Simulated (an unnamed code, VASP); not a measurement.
**Ta5AlB2 in VASP and in the unnamed code**

```xyz
8
Lattice="3.8104 0.0000 0.0000 0.0000 3.8104 0.0000 0.0000 0.0000 8.2954" Properties=species:S:1:pos:R:3 pbc="T T T"
Ta    0.0000    1.9052    2.1733
Ta    1.9052    0.0000    6.1220
Ta    1.9052    0.0000    2.1733
Ta    0.0000    1.9052    6.1220
Ta    1.9052    1.9052    0.0000
Al    0.0000    0.0000    4.1477
B     0.0000    0.0000    0.0000
B     1.9052    1.9052    4.1477
```

Alike in both runs: functional PBE; k mesh 4 × 4 × 2; occupations gaussian, width 0.2 eV; no spin polarisation.

The unnamed code relaxed the structure, and its values are those at the end. VASP's run is a single point on that final structure, the one shown.

|  | VASP | unnamed code |
| --- | --- | --- |
| version | VASP 6.6.1 | unnamed code |
| potentials or method | VASP PAW PBE potentials, release 64 (Ta_pv, Al, B) | scalar-relativistic, plane waves, PAW |
| plane-wave cutoff (eV) | 500 | 420 |
| valence electrons in the cell | 64 | 74 |

VASP gave:

* gap on the k mesh at the Fermi level (eV): none
* pressure (GPa): 0.4
* rms of the force components (eV/Å): 0.004

Problem. Which values does the unnamed code return?

Solution. gap on the k mesh at the Fermi level (eV): none; pressure (GPa): 0.2; rms of the force components (eV/Å): 0.002.

A gap of «none» marks a metal or a gap that the smearing closes. With one functional, cell and mesh, what is left measures potentials, basis and numerics. VASP's potentials hold 64 valence electrons a cell and the unnamed code's 74, so a difference there can come from the potentials and not from the codes.

The k mesh is coarse, so the values compare programs but aren't converged. Neither program's run includes spin-orbit coupling.

Run times:

- unnamed code: 12 s of wall time on 1 thread of an Intel Xeon 6975P-C (Granite Rapids), started by `dft run input.yaml --threads 1 --pin off --max-ram 2560MiB --backend cpu --events-out ev --progress --plain --runs-dir out`.

Each run was timed once on a shared host, so it is rough. The unnamed code's time covers its whole relaxation, of 5 steps. The unnamed code was a development build.
